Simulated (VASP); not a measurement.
AlN: single point with LDA

AlN, a slab with vacuum:

```xyz
2
Lattice="3.1950 0.0000 0.0000 -1.5975 2.7670 0.0000 0.0000 0.0000 28.0000" Properties=species:S:1:pos:R:3 pbc="T T T"
Al    0.0000    1.8446   14.2855
N     1.5975    0.9223   13.7145
```

```
Program             : VASP 6.6.1
Task                : single point
Functional          : LDA
Potentials or basis : VASP PAW LDA potentials, release 64 (Al, N)
Cutoff              : 520 eV
k mesh              : 9 × 9 × 1
Occupations         : gaussian, width 0.02 eV
Spin                : no spin polarisation
```

- Largest force: 3.796 eV/Å
- Band gap on the k mesh: 1.65 eV (least direct gap 1.66 eV)

Forces in eV/Å, atoms in the order of the input:
```
Al   0.000  0.000 -3.796
N    0.000  0.000  3.796
```

Levels at points of the mesh, in eV from the valence-band top:
| k point | band 1 | band 2 | band 3 | band 4 | band 5 | band 6 | band 7 | band 8 |
| --- | --- | --- | --- | --- | --- | --- | --- | --- |
| (0.00, 0.00, 0.00) | -12.92 | -2.63 | -0.01 | -0.01 | 1.65 | 4.29 | 4.79 | 5.63 |

Run time: 40 s on 1 thread of Intel(R) Xeon(R) Processor (Emerald Rapids), on a shared host, peak memory 0.26 GiB.
